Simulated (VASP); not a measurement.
Input of a VASP 6.6.1 run:

Contents of POSCAR:

```
SnO
1.0
    0.0000000000      2.5741580891      2.7082147176
    2.5741580891      0.0000000000      2.7082147176
    2.5741580891      2.5741580891      0.0000000000
Sn O
1 1
Direct
    0.0000000000      0.0000000000      0.0000000000
    0.2500000000      0.2500000000      0.2500000000
```

INCAR.step1

```
SYSTEM = SnO
ALGO     = Normal         ! electronic algorithm
EDIFF    = 1E-5           ! SCF threshold, eV
ENCUT    = 660            ! plane-wave cutoff, eV
GGA      = PE             ! functional
GGA_COMPAT= .False.      
ISMEAR   = -1             ! smearing method
LASPH    = .True.         ! aspherical terms in the spheres
LCHARG   = .False.        ! write CHGCAR
LREAL    = .False.        ! projectors in reciprocal space
LWAVE    = .True.         ! write WAVECAR
NBANDS   = 17             ! bands
NELM     = 120            ! most SCF steps
PREC     = Accurate       ! precision mode
SIGMA    = 0.02           ! smearing width, eV
```

File INCAR.step2:

```
SYSTEM = SnO
ALGO     = Normal         ! electronic algorithm
EDIFF    = 1E-6           ! SCF threshold, eV
ENCUT    = 660            ! plane-wave cutoff, eV
GGA_COMPAT= .False.      
ISIF     = 2              ! what is computed and relaxed
ISMEAR   = -1             ! smearing method
ISTART   = 1            
LASPH    = .True.         ! aspherical terms in the spheres
LCHARG   = .False.        ! write CHGCAR
LMIXTAU  = .True.       
LREAL    = .False.        ! projectors in reciprocal space
LWAVE    = .False.        ! write WAVECAR
METAGGA  = R2SCAN         ! meta-GGA
NBANDS   = 17             ! bands
NELM     = 120            ! most SCF steps
PREC     = Accurate       ! precision mode
SIGMA    = 0.02           ! smearing width, eV
```

Contents of KPOINTS:

```
k-points
0
Gamma
  8 8 8
  0 0 0
```

Potentials or basis: VASP PAW PBE potentials, release 64 (Sn_d, O).

Launch:

```sh
$ cat potpaw_PBE.64/Sn_d/POTCAR potpaw_PBE.64/O/POTCAR > POTCAR
$ cp INCAR.step1 INCAR
$ mpirun -np 1 vasp_std > vasp.out
$ cp INCAR.step2 INCAR
$ mpirun -np 1 vasp_std > vasp.out
```

Problem. What does it give for the pressure?

Solution. 7.7 GPa.

Problem. Estimate the band gap on the k mesh.

Solution. Zero (bands 10 and 11 overlap by 0.25 eV).

Stress tensor (GPa, compression positive):
```
7.47 0.00 0.00
0.00 7.47 0.00
0.00 0.00 8.11
```

Caveat: the cell differs from its parent crystal (biaxial xy strain -5.0%); the cell stands under pressure; the structure was generated, so it needn't be the stable form of SnO; semilocal functionals underestimate gaps, and a narrow one can read as zero; the PAW data sets were made with another functional, which shifts forces and pressure a little; spin-orbit coupling is left out, which moves the levels of the heavy elements.

Timing: the r2SCAN single point behind this (2 atoms in its input) took 4.1 min on one MPI rank of Intel Xeon 8481C. The host was shared with other jobs, which can slow a run.
